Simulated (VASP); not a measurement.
# Al2GaP3 (I-4m2) in VASP: single point with PBE

Aim: the single point of Al2GaP3 with PBE.

Everything below comes from runs of VASP 6.6.1. Logs are shortened: lines on timing, memory, paths and dates and some standing lists are left out, and cuts for length are marked.

## 1. The cell of the first run

It takes space group I-4m2 (No. 119, tetragonal). Conventional cell: a = 3.896 Å, b = 3.896 Å, c = 16.513 Å, α = 90.00°, β = 90.00°, γ = 90.00°. Within 3.1 Å of Al (site symmetry 2mm) lie 4 P at 2.38 Å. Within 3.2 Å of Ga (site symmetry -4m2) lie 4 P at 2.39 Å. Within 3.1 Å of P (site symmetry 2mm) lie 2 Al at 2.38 Å and 2 Ga at 2.39 Å. Within 3.2 Å of P (site symmetry -4m2) lie 4 Al at 2.38 Å.

## 2. Single point, PBE

Contents of INCAR:

```
SYSTEM = Al2GaP3
  PREC = Accurate
  ENCUT = 500
  EDIFF = 1E-6
  ISMEAR = 0
  SIGMA = 0.01
  LREAL = .FALSE.
  LASPH = .TRUE.
  NELM = 120
  ALGO = Normal
  ISIF = 2
  LWAVE = .FALSE.
  LCHARG = .FALSE.
  GGA = PE
  NBANDS = 26
  GGA_COMPAT = .FALSE.
```

Contents of KPOINTS:

```
Automatic mesh
0
G
  10 10 10
  0 0 0
```

Contents of POSCAR:

```
Al2GaP3
1.0
   -1.9478324763      1.9478324763      8.2564101919
    1.9478324763     -1.9478324763      8.2564101919
    1.9478324763      1.9478324763     -8.2564101919
Al Ga P
2 1 3
Direct
    0.6666735131      0.6666735131      0.0000000000
    0.3333264869      0.3333264869      0.0000000000
    0.0000000000      0.0000000000      0.0000000000
    0.4163011290      0.9163011290      0.5000000000
    0.0836988710      0.5836988710      0.5000000000
    0.7500000000      0.2500000000      0.5000000000
```

Potentials or basis: VASP PAW PBE potentials, release 64 (Al, Ga_d, P).

Command:

```
> cat potpaw_PBE.64/Al/POTCAR potpaw_PBE.64/Ga_d/POTCAR potpaw_PBE.64/P/POTCAR > POTCAR
> mpirun -np 1 vasp_std > vasp.out
```

OUTCAR:

```text
SYSTEM = Al2GaP3
   PREC = Accurate
   ENCUT = 500
   EDIFF = 1E-6
   ISMEAR = 0
   LREAL = .FALSE.
   LASPH = .TRUE.
   NELM = 120
   ISIF = 2
   GGA = PE

 ion  position               nearest neighbor table
   1  0.667  0.667  0.000-   5 2.38   5 2.38   6 2.38   6 2.38
   2  0.333  0.333  0.000-   4 2.38   4 2.38   6 2.38   6 2.38
   3  0.000  0.000  0.000-   5 2.39   4 2.39   5 2.39   4 2.39
   4  0.416  0.916  0.500-   2 2.38   2 2.38   3 2.39   3 2.39
   5  0.084  0.584  0.500-   1 2.38   1 2.38   3 2.39   3 2.39
   6  0.750  0.250  0.500-   2 2.38   1 2.38   2 2.38   1 2.38

  LATTYP: Found a body centered tetragonal cell.
 ALAT       =     3.8956649526
 C/A-ratio  =     4.2387681140

  Lattice vectors:

 A1 = (  -1.9478324763,   1.9478324763,   8.2564101919)
 A2 = (   1.9478324763,  -1.9478324763,   8.2564101919)
 A3 = (   1.9478324763,   1.9478324763,  -8.2564101919)

Analysis of symmetry for initial positions (statically):
=====================================================================
 Subroutine PRICEL returns:
 Original cell was already a primitive cell.

 Routine SETGRP: Setting up the symmetry group for a
 body centered tetragonal supercell.

 Subroutine GETGRP returns: Found  8 space group operations
 (whereof  8 operations were pure point group operations)
 out of a pool of 16 trial point group operations.

The static configuration has the point symmetry D_2d.

Analysis of symmetry for dynamics (positions and initial velocities):
=====================================================================
 Subroutine PRICEL returns:
 Original cell was already a primitive cell.

 Routine SETGRP: Setting up the symmetry group for a
 body centered tetragonal supercell.

 Subroutine GETGRP returns: Found  8 space group operations
 (whereof  8 operations were pure point group operations)
 out of a pool of 16 trial point group operations.

The dynamic configuration has the point symmetry D_2d.

 Subroutine INISYM returns: Found  8 space group operations
 (whereof  8 operations are pure point group operations),
 and found     1 'primitive' translations

----------------------------------------------------------------------------------------

                                     Primitive cell

  volume of cell :     125.3010

  direct lattice vectors                    reciprocal lattice vectors
    -1.947832476  1.947832476  8.256410192     0.000000000  0.256695587  0.060559007
     1.947832476 -1.947832476  8.256410192     0.256695587  0.000000000  0.060559007
     1.947832476  1.947832476 -8.256410192     0.256695587  0.256695587  0.000000000

  length of vectors
     8.703815943  8.703815943  8.703815943     0.263742332  0.263742332  0.363022380

  position of ions in fractional coordinates (direct lattice)
     0.666673513  0.666673513  0.000000000
     0.333326487  0.333326487  0.000000000
     0.000000000  0.000000000  0.000000000
     0.416301129  0.916301129  0.500000000
     0.083698871  0.583698871  0.500000000
     0.750000000  0.250000000  0.500000000

  ion indices of the primitive-cell ions
   primitive index   ion index
                 1           1
                 2           2
                 3           3
                 4           4
                 5           5
                 6           6

----------------------------------------------------------------------------------------

 KPOINTS: Automatic mesh

Automatic generation of k-mesh.
 Grid dimensions read from file:
 generate k-points for:   10   10   10

 Generating k-lattice:

  Cartesian coordinates                     Fractional coordinates (reciprocal lattice)
     0.000000000  0.025669559  0.006055901     0.100000000 -0.000000000  0.000000000
     0.025669559  0.000000000  0.006055901    -0.000000000  0.100000000  0.000000000
     0.025669559  0.025669559  0.000000000     0.000000000  0.000000000  0.100000000

  Length of vectors
     0.026374233  0.026374233  0.036302238

  Shift w.r.t. Gamma in fractional coordinates (k-lattice)
     0.000000000  0.000000000  0.000000000

 Subroutine IBZKPT returns following result:
 ===========================================

 Found    102 irreducible k-points:

 Following reciprocal coordinates:
            Coordinates               Weight
  0.000000  0.000000  0.000000      1.000000
  0.100000  0.000000  0.000000      8.000000
  0.200000  0.000000  0.000000      8.000000
  0.300000 -0.000000  0.000000      8.000000
  0.400000  0.000000  0.000000      8.000000
  0.500000 -0.000000  0.000000      4.000000
[... 16 lines left out ...]
  0.300000  0.300000  0.000000      8.000000
  0.400000  0.300000  0.000000     16.000000
 [... further k-points ...]
   k-points           NKPTS =    102   k-points in BZ     NKDIM =    102   number of bands    NBANDS=     26
   number of dos      NEDOS =    301   number of ions     NIONS =      6
   total plane-waves  NPLWV = 262144
   dimension x,y,z NGX =    64 NGY =   64 NGZ =   64
   dimension x,y,z NGXF=   128 NGYF=  128 NGZF=  128
   ions per type =               2   1   3
   NGX,Y,Z   is equivalent  to a cutoff of  12.22, 12.22, 12.22 a.u.
   NGXF,Y,Z  is equivalent  to a cutoff of  24.45, 24.45, 24.45 a.u.
 SYSTEM =  Al2GaP3
   PREC   = accura    normal or accurate (medium, high low for compatibility)
   ISTART =      0    job   : 0-new  1-cont  2-samecut
   ICHARG =      2    charge: 1-file 2-atom 10-const
   ISPIN  =      1    spin polarized calculation?
   LNONCOLLINEAR =      F non collinear calculations
   LSORBIT =      F    spin-orbit coupling
   LASPH  =      T    aspherical Exc in radial PAW
   ENCUT  =  500.0 eV  36.75 Ry    6.06 a.u.  15.87 15.87 15.87*2*pi/ulx,y,z
   NELM   =    120;   NELMIN=  2; NELMDL= -5     # of ELM steps
   EDIFF  = 0.1E-05   stopping-criterion for ELM
   LREAL  =      F    real-space projection
[... 7 lines left out ...]
   TEBEG  =    0.0;   TEEND  =   0.0 temperature during run
   PSTRESS=    0.0 pullay stress
   NELECT =      34.0000    total number of electrons
   NUPDOWN=      -1.0000    fix difference up-down
   EMIN   =  10.00;   EMAX   =-10.00  energy-range for DOS
   EFERMI =   0.00;   METHOD = LEGACY
   ISMEAR =     0;   SIGMA  =   0.01  broadening in eV -4-tet -1-fermi 0-gaus
   EFERMI_NEDOS =   21; number of points for ismear=-14 and -15
   IALGO  =     38    algorithm
   IMIX   =      4    mixing-type and parameters
     AMIX     =   0.40;   BMIX     =  1.00
     AMIX_MAG =   1.60;   BMIX_MAG =  1.00
  volume/ion in A,a.u.               =      20.88       140.93
  Fermi-wavevector in a.u.,A,eV,Ry     =   1.059863  2.002850 15.283549  1.123309
  Thomas-Fermi vector in A             =   2.195223
   LORBIT       =      0    0 simple, 1 ext, 2 COOP (PROOUT), +10 PAW based schemes
   GGA     = PE    functional components
   LHFCALC =     F    Hartree Fock is set to
   AEXX    =    0.0000 exact exchange contribution
   IVDW    =     0    specifies the selected vdW correction
   LEPSILON=     F    determine dielectric tensor
   LRPA    =     F    only Hartree local field effects (RPA)
 non-spin polarized calculation
 Gauss-broadening in eV      SIGMA  =   0.01
  energy-cutoff  :      500.00
  volume of cell :      125.30
 maximum number of plane-waves:      3199
   NGX = 31   NGY = 31   NGZ = 31

 number of electron      33.9999999 magnetization

 Free energy of the ion-electron system (eV)
  ---------------------------------------------------
  ext. energy  EPLUGINS =         0.00000000
  ---------------------------------------------------
  free energy    TOTEN  =       -29.87014358 eV

  energy without entropy =      -29.87014358  energy(sigma->0) =      -29.87014358

 E-fermi :   4.3868     XC(G=0):  -9.3030

 val. band max:        4.3418333582   @ k =   0.0000   0.0000   0.0000
 cond. band min:       5.9845013434   @ k =   0.5000   0.5000   0.0000
 fundamental gap:      1.6426679852
 Fermi energy:         4.3868148531

 k-point     1 :       0.0000    0.0000    0.0000
  band No.  band energies     occupation
      1      -9.9364      2.00000
      2      -9.8555      2.00000
      3      -9.8555      2.00000
      4      -9.8095      2.00000
      5      -9.7839      2.00000
      6      -7.3355      2.00000
[... 18 lines left out ...]
     25       8.6534      0.00000
     26      12.4136      0.00000

 k-point     2 :       0.1000    0.0000    0.0000
  band No.  band energies     occupation
      1      -9.9338      2.00000
      2      -9.8596      2.00000
      3      -9.8553      2.00000
      4      -9.8082      2.00000
      5      -9.7850      2.00000
      6      -7.2554      2.00000
[... 18 lines left out ...]
     25       8.9535      0.00000
     26      11.4779      0.00000

 k-point     3 :       0.2000    0.0000    0.0000
  band No.  band energies     occupation
      1      -9.9272      2.00000
      2      -9.8698      2.00000
      3      -9.8548      2.00000
      4      -9.8046      2.00000
      5      -9.7879      2.00000
      6      -7.0206      2.00000
[... 18 lines left out ...]
     25       9.7929      0.00000
     26      10.3367      0.00000

 k-point     4 :       0.3000   -0.0000    0.0000
  band No.  band energies     occupation
      1      -9.9205      2.00000
      2      -9.8810      2.00000
      3      -9.8542      2.00000
      4      -9.7998      2.00000
      5      -9.7915      2.00000
      6      -6.6502      2.00000
[... 18 lines left out ...]
     25      10.0001      0.00000
     26      10.4797      0.00000
[... 496 lines left out ...]
      1      -9.9194      2.00000
      2      -9.8765      2.00000
      3      -9.8562      2.00000
      4      -9.8011      2.00000
      5      -9.7924      2.00000
      6      -6.7419      2.00000
[... 18 lines left out ...]
     25       9.6598      0.00000
     26      10.4715      0.00000

 k-point    23 :       0.3000    0.3000    0.0000
  band No.  band energies     occupation
      1      -9.9112      2.00000
      2      -9.8927      2.00000
      3      -9.8467      2.00000
      4      -9.8010      2.00000
      5      -9.7945      2.00000
      6      -5.9610      2.00000
[... 18 lines left out ...]
     25      10.5729      0.00000
     26      11.1511      0.00000

 k-point    24 :       0.4000    0.3000    0.0000
  band No.  band energies     occupation
      1      -9.9108      2.00000
      2      -9.8979      2.00000
      3      -9.8405      2.00000
      4      -9.8046      2.00000
      5      -9.7917      2.00000
      6      -5.5482      2.00000
[... 18 lines left out ...]
     25      10.8559      0.00000
     26      11.5697      0.00000

 [... further k-points ...]

------------------------ aborting loop because EDIFF is reached ----------------------------------------

  FORCE on cell =-STRESS in cart. coord.  units (eV):
  Direction    XX          YY          ZZ          XY          YZ          ZX
  --------------------------------------------------------------------------------------
  -------------------------------------------------------------------------------------
  Total       -0.0567423     -0.0567423     -0.0544694      0.0000000     -0.0000000      0.0000000
  in kB       -0.7255424     -0.7255424     -0.6964801      0.0000000     -0.0000000      0.0000000
  external PRESSURE =      -0.7158550 kB  Pullay stress =       0.0000000 kB

 VOLUME and BASIS-vectors are now :
 -----------------------------------------------------------------------------
  energy-cutoff  :      500.00
  volume of cell :      125.30
      direct lattice vectors                 reciprocal lattice vectors
    -1.947832476  1.947832476  8.256410192     0.000000000  0.256695587  0.060559007
     1.947832476 -1.947832476  8.256410192     0.256695587  0.000000000  0.060559007
     1.947832476  1.947832476 -8.256410192     0.256695587  0.256695587  0.000000000

 POSITION                                       TOTAL-FORCE (eV/Angst)
 -----------------------------------------------------------------------------------
      0.00000      0.00000     11.00866        -0.000000     -0.000000      0.000927
      0.00000      0.00000      5.50416        -0.000000     -0.000000     -0.000927
      0.00000      0.00000      0.00000        -0.000000     -0.000000     -0.000000
      1.94783     -0.00000      6.87431        -0.000000     -0.000000     -0.006583
      1.94783      0.00000      1.38210         0.000000      0.000000      0.006583
      0.00000      1.94783      4.12821        -0.000000     -0.000000     -0.000000
 -----------------------------------------------------------------------------------
    total drift:                               -0.000000      0.000000     -0.000000

  FREE ENERGIE OF THE ION-ELECTRON SYSTEM (eV)
  ---------------------------------------------------
  free  energy   TOTEN  =       -29.8701435823 eV

  energy  without entropy=      -29.8701435823  energy(sigma->0) =      -29.87014358
```

Run time: 25 min. Hardware: 1 thread of Oxide Virtual Turin-like, shared host; peak memory 0.72 GiB.

Results:

| Item | Value |
| --- | --- |
| Free energy | -29.8701 eV |
| Pressure | -0.1 GPa |
| Largest force | 0.007 eV/Å |
| Band gap on the k mesh | 1.64 eV (least direct gap 1.84 eV) |

Forces on the atoms (eV/Å):
```
Al   0.000  0.000  0.001
Al   0.000  0.000 -0.001
Ga   0.000  0.000  0.000
P    0.000  0.000 -0.007
P    0.000  0.000  0.007
P    0.000  0.000  0.000
```
